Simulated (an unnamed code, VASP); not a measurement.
## Li2H7: VASP beside the unnamed code

```
CELL_PARAMETERS angstrom
2.34405 -2.54122 0.13527
2.34405 2.54122 0.13527
-1.90294 0.00000 5.27082
ATOMIC_POSITIONS crystal
Li 0.03535 0.03535 0.30031
Li 0.96465 0.96465 0.69969
H 0.00000 0.50000 0.50000
H 0.50000 0.00000 0.50000
H 0.34665 0.18643 0.03760
H 0.65335 0.81357 0.96240
H 0.81357 0.65335 0.96240
H 0.18643 0.34665 0.03760
H 0.50000 0.50000 0.50000
```

Change from the starting cell: species swapped into the Hf2Ni7 type (C2/m, No. 12).

Alike in both runs: functional PBE; k mesh 12 × 12 × 8; occupations gaussian, width 0.1 eV; no spin polarisation.

The unnamed code relaxed the structure, and its values are those at the end. VASP's run is a single point on that final structure, the one shown.

|  | VASP | unnamed code |
| --- | --- | --- |
| version | VASP 6.6.1 | unnamed code |
| potentials or method | VASP PAW PBE potentials, release 64 (Li_sv, H) | scalar-relativistic, plane waves, PAW |
| plane-wave cutoff (eV) | 520 | 420 |
| valence electrons in the cell | 13 | 13 |

The unnamed code gave:

| Property | Result |
| --- | --- |
| gap on the k mesh at the Fermi level (eV) | none |
| rms of the force components (eV/Å) | 0.002 |

Q: Which values does VASP return?

A: gap on the k mesh at the Fermi level (eV): none; rms of the force components (eV/Å): 0.003.

A gap of «none» marks a metal or a gap that the smearing closes. With one functional, cell and mesh, what is left measures potentials, basis and numerics.

Noted on VASP's run: the cutoff is under 1.25 times that of the potentials, so the pressure is a little rough.

Cost of the runs:

- unnamed code: 201 s of wall time on 1 thread of an Intel Xeon 6975P-C (Granite Rapids), started by `dft run input.yaml --threads 1 --pin off --max-ram 2560MiB --backend cpu --events-out ev --progress --plain --runs-dir out`.

Each run was timed once on a host shared with other jobs, which can slow it. The unnamed code's time covers its whole relaxation, of 26 steps. The unnamed code was a development build.
